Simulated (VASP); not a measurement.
Set up this calculation in VASP 6.6.1, as the native input.

```
Task                   : single point
Functional             : LDA
Potentials or basis    : VASP PAW LDA potentials, release 64 (Al, Cl, H)
Cutoff                 : 400 eV
k mesh                 : 2 × 3 × 1
Occupations            : fermi-dirac, width 0.1 eV
Spin                   : no spin polarisation
Dipole correction      : no
Further INCAR settings : ALGO = Normal; EDIFF = 1e-06; NBANDS = 43; NELMDL = -8
```

The structure of Al16HCl lies in POSCAR:

```
Al16HCl
1.0
    8.1000000000      0.0000000000      0.0000000000
    0.0000000000      5.7275650000      0.0000000000
    0.0000000000      0.0000000000     18.2956740000
Al Cl H
16 1 1
Direct
    0.2500000000      0.2500015277      0.0546577295
    0.7500000000      0.2500015277      0.0546577295
    0.2500000000      0.7500045831      0.0546577295
    0.7500000000      0.7500045831      0.0546577295
    0.0081975309      0.0042950189      0.1177600781
    0.4984814815      0.0049410177      0.1097144604
    0.0054320988      0.4945382549      0.1255488046
    0.4992222222      0.4994268943      0.0939293081
    0.2559135802      0.2375180378      0.1935375543
    0.7609753086      0.2589058352      0.2074807411
    0.2451851852      0.7470713995      0.1967896892
    0.7485185185      0.7091320657      0.2038296047
    0.0545308642      0.0189783966      0.2913639585
    0.5129382716     -0.0052378279      0.2517207073
    0.0289629630      0.4733948895      0.2820065552
    0.4978148148      0.4875195655      0.2644778214
    0.4589135802      0.5515607418      0.3876435490
    0.0797530864      0.5739786454      0.3578332233
```

These files were run (other wordings do the same):

INCAR

```
PREC = Accurate
ENCUT = 400
EDIFF = 1E-6
ISMEAR = -1
SIGMA = 0.1
LREAL = False
LASPH = True
NELM = 120
ALGO = Normal
ISIF = 2
LWAVE = False
LCHARG = False
NBANDS = 43
GGA_COMPAT = False
NELMDL = -8
```

KPOINTS

```
regular mesh
0
Gamma
  2 3 1
```

Potentials or basis: VASP PAW LDA potentials, release 64 (Al, Cl, H).

Run with:

```console
$ cat potpaw_LDA.64/Al/POTCAR potpaw_LDA.64/Cl/POTCAR potpaw_LDA.64/H/POTCAR > POTCAR
$ mpirun -np 1 vasp_std > vasp.out
```

It gave:

The largest force is 1.464 eV/Å and the band gap on the k mesh is zero (bands 28 and 29 overlap by 0.20 eV).

Caveat: the k points lie up to 0.39 Å⁻¹ apart; there is no dipole correction, which matters where the two faces differ.

It took 2.8 min on 1 thread of Intel Xeon 8481C, on a shared host, peak memory 0.46 GiB.
